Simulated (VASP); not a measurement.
Li3HO: elastic constants with PBEsol

Crystal: Li3HO.

```
H O Li
1.0
     3.69100    0.00000    0.00000
     0.00000    3.69100    0.00000
     0.00000    0.00000    3.69100
H O Li
1 1 3
Direct
  0.00000 0.00000 0.00000
  0.50000 0.50000 0.50000
  0.50000 0.50000 0.00000
  0.50000 0.00000 0.50000
  0.00000 0.50000 0.50000
```

```yaml
Program: VASP 6.6.1
Task: elastic constants
Functional: PBEsol
Potentials_or_basis: VASP PAW PBE potentials, release 64 (H, O, Li_sv)
Cutoff: 600 eV
k_mesh: 6 × 6 × 6
Occupations: gaussian, width 0.01 eV
Spin: no spin polarisation
Dipole_correction: no
Ions_in_elastic_constants: relaxed
Further_INCAR_settings: ALGO = Normal; EDIFF = 1e-08; IBRION = 6; POTIM = 0.015; NSW = 1; ISIF = 3
```

The elastic constants C11, C12, C44 are 122, 20, 36 GPa. The voigt bulk modulus is 54 GPa, the highest phonon frequency at Γ, LO-TO splitting left out is 717 cm⁻¹ and the most unstable mode is 248i cm⁻¹.

Phonon frequencies in cm⁻¹ (negative: imaginary):
```tsv
q point	frequencies
(0.000, 0.000, 0.000)	-248 -248 -248 -1 -1 -1 156 156 156 543 543 543 717 717 717
```

Elastic tensor in Voigt notation (GPa, in the Cartesian axes of the cell as first typed):
```
122  20  20   0   0   0
 20 122  20   0   0   0
 20  20 122   0   0   0
  0   0   0  36   0   0
  0   0   0   0  36   0
  0   0   0   0   0  36
```

Clamped-ion elastic tensor (GPa):
```
122  20  20   0   0   0
 20 122  20   0   0   0
 20  20 122   0   0   0
  0   0   0  36   0   0
  0   0   0   0  36   0
  0   0   0   0   0  36
```

Wall time 4.6 min on 1 thread of AMD EPYC 9R45 96-Core Processor (Zen 5) (shared host), peak memory 0.24 GiB.

Caveat: the cutoff is under 1.25 times the usual one of these potentials, so pressure, stress and relaxed cells hold a basis-set (Pulay) error; some modes are imaginary; the PAW data sets were made with another functional, which shifts forces and pressure a little.
